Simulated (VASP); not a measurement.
A run of VASP 6.6.1 is set up as follows.

INCAR

```
SYSTEM = InSb
PREC = Accurate
ENCUT = 400
EDIFF = 1E-6
ISMEAR = 0
SIGMA = 0.05
LREAL = .False.
LASPH = .True.
NELM = 120
ALGO = Normal
ISIF = 2
LWAVE = .False.
LCHARG = .True.
LDIPOL = .True.
IDIPOL = 3
DIPOL = 0.5 0.5 0.400
GGA = PE
IVDW = 12
LELF = .True.
LVHAR = .True.
LVACPOTAV = .True.
NBANDS = 26
GGA_COMPAT = .False.
NELMDL = -8
```

KPOINTS

```
regular mesh
0
Gamma
  6 6 1
  0 0 0
```

Contents of POSCAR:

```
InSb
1.0
    4.6453220799      0.0000000000      0.0000000000
   -2.3226610400      4.0229669299      0.0000000000
    0.0000000000      0.0000000000     19.0491156800
In Sb
2 2
Direct
    0.3333333333      0.6666666667      0.2768925303
    1.3333333333     -0.3333333333      0.5642842356
    0.6666666667      0.3333333333      0.2362314385
    1.0000000000      0.0000000000      0.5236231439
```

Potentials or basis: VASP PAW PBE potentials, release 64 (In_d, Sb).

Command:

```sh
$ cat potpaw_PBE.64/In_d/POTCAR potpaw_PBE.64/Sb/POTCAR > POTCAR
$ mpirun -np 1 vasp_std > vasp.out
```

Task: Predict the dispersion energy per atom.

Result: -0.172 eV.

Task: What does it give for the largest force?

Result: 0.095 eV/Å.

Forces on the atoms (eV/Å):
```
In   0.000  0.000  0.094
In   0.000  0.000 -0.013
Sb   0.000  0.000  0.014
Sb   0.000  0.000 -0.095
```

Caveat: the cell differs from its parent crystal (layers slid over each other).

The PBE+D3(BJ) single point behind this (4 atoms in its input) took 2.2 min (wall time) on one MPI rank of Intel Xeon 8481C. The host was shared, so the time is rough.
